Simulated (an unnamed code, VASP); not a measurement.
# One calculation of Si2Br3, two programs

File INCAR:

```
ALGO = Normal ; EDIFF = 1E-6
ENCUT = 520 ; GGA = PE
ISIF = 2 ; ISMEAR = 0
LASPH = True ; LCHARG = False
LREAL = False ; LWAVE = False
NBANDS = 22 ; NELM = 100
PREC = Accurate ; SIGMA = 0.1
```

File KPOINTS:

```
k-points
0
Gamma
  4 4 2
```

POSCAR

```
Si2Br3
1.0
    4.4512030500      0.0000000000      0.0000000000
    0.0000000000      4.4512030500      0.0000000000
    0.0000000000      0.0000000000      7.6705396900
Si Br
2 3
Direct
    0.0000000000      0.0000000000      0.5000000000
    0.5000000000      0.5000000000      0.5000000000
    0.0000000000      0.0000000000      0.0000000000
    0.0000000000      0.5000000000      0.0000000000
    0.5000000000      0.0000000000      0.0000000000
```

Input for the unnamed code:

```yaml
crystal:
  lattice:
    - [4.45120305, 0.0, 0.0]
    - [0.0, 4.45120305, 0.0]
    - [0.0, 0.0, 7.67053969]
  atoms:
    - { symbol: Si, position: [0.0, 0.0, 0.5] }
    - { symbol: Si, position: [0.5, 0.5, 0.5] }
    - { symbol: Br, position: [0.0, 0.0, 0.0] }
    - { symbol: Br, position: [0.0, 0.5, 0.0] }
    - { symbol: Br, position: [0.5, 0.0, 0.0] }
basis:
  ecutwfc: 420
kpoints:
  mp_grid: { grid: [4, 4, 2] }
hamiltonian:
  xc: pbe
scf:
  occupations: { method: gaussian, width: 0.1 }
  lower_state_search: "off"
output:
  forces: true
  stress: true
  eigenvalues: true
```

Alike in both runs: task single point; functional PBE; k mesh 4 × 4 × 2; occupations gaussian, width 0.1 eV; no spin polarisation.

```csv
,VASP,unnamed code
version,VASP 6.6.1,unnamed code
potentials or method,"VASP PAW PBE potentials, release 64 (Si, Br)","scalar-relativistic, plane waves, PAW"
plane-wave cutoff (eV),520,420
valence electrons in the cell,29,29
```

VASP gave:

* gap on the k mesh at the Fermi level (eV): none
* pressure (GPa): 14.9
* traceless stress, the component that is largest in VASP (GPa): -14.77

**Question.** Estimate the unnamed code's values.

**Answer.** gap on the k mesh at the Fermi level (eV): none; pressure (GPa): 14.8; traceless stress, the component that is largest in VASP (GPa): -14.72.

A gap of «none» marks a metal or a gap that the smearing closes. The functional is the same, so the differences come from potentials, cutoffs and numerics.

The k mesh is coarse, so the values compare programs but aren't converged.

How long it took:

- unnamed code: 5.1 s of wall time on 1 thread of an Intel Xeon at 2.5 GHz (Skylake/Cascade Lake), started by `dft run input.yaml --threads 1 --pin off --max-ram 2560MiB --backend cpu --events-out ev --progress --plain --runs-dir out`.

Each run was timed once on a host shared with other jobs, which can slow it. A run may also have computed things that aren't shown. The unnamed code was a development build. These times show the scale of the cost.
